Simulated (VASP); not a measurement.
Set up this calculation in VASP 6.6.1, as the native input.

```yaml
Task: single point
Functional: RPBE
Potentials_or_basis: VASP PAW PBE potentials, release 64 (Cr_pv)
Cutoff: 520 eV
k_mesh: 25 × 25 × 25
Occupations: fermi-dirac, width 0.1 eV
Spin: no spin polarisation
Dipole_correction: no
Further_INCAR_settings: ALGO = Normal; EDIFF = 1e-06; NBANDS = 12
```

The structure of Cr lies in POSCAR:

```
Cr
1.0
   -1.4714204726      1.4714204726      1.4714204726
    1.4714204726     -1.4714204726      1.4714204726
    1.4714204726      1.4714204726     -1.4714204726
Cr
1
Direct
    0.0000000000      0.0000000000      0.0000000000
```

This cell differs from its parent crystal: volume scaled by 1.08.

The input as run:

INCAR

```
PREC = Accurate ; ENCUT = 520
EDIFF = 1E-6 ; ISMEAR = -1
SIGMA = 0.1 ; LREAL = False
LASPH = True ; NELM = 100
ALGO = Normal ; ISIF = 2
LWAVE = False ; LCHARG = False
GGA = RP ; NBANDS = 12
```

KPOINTS

```
regular mesh
0
Gamma
  25 25 25
```

Potentials or basis: VASP PAW PBE potentials, release 64 (Cr_pv).

Run with:

```bash
$ cat potpaw_PBE.64/Cr_pv/POTCAR > POTCAR
$ mpirun -np 1 vasp_std > vasp.out
```

Results of the run:

```yaml
Pressure: -16.1 GPa
Band_gap_on_the_k_mesh: zero (band 6 reaches 11.82 eV, above the bottom of band 7 at 8.95 eV)
```

Caveat: the PAW data sets were made with another functional, which shifts forces and pressure a little; the run has no spin polarisation.

Run time: 31 s on 1 thread of Intel(R) Xeon(R) 6975P-C (Granite Rapids), on a shared host, peak memory 0.18 GiB.
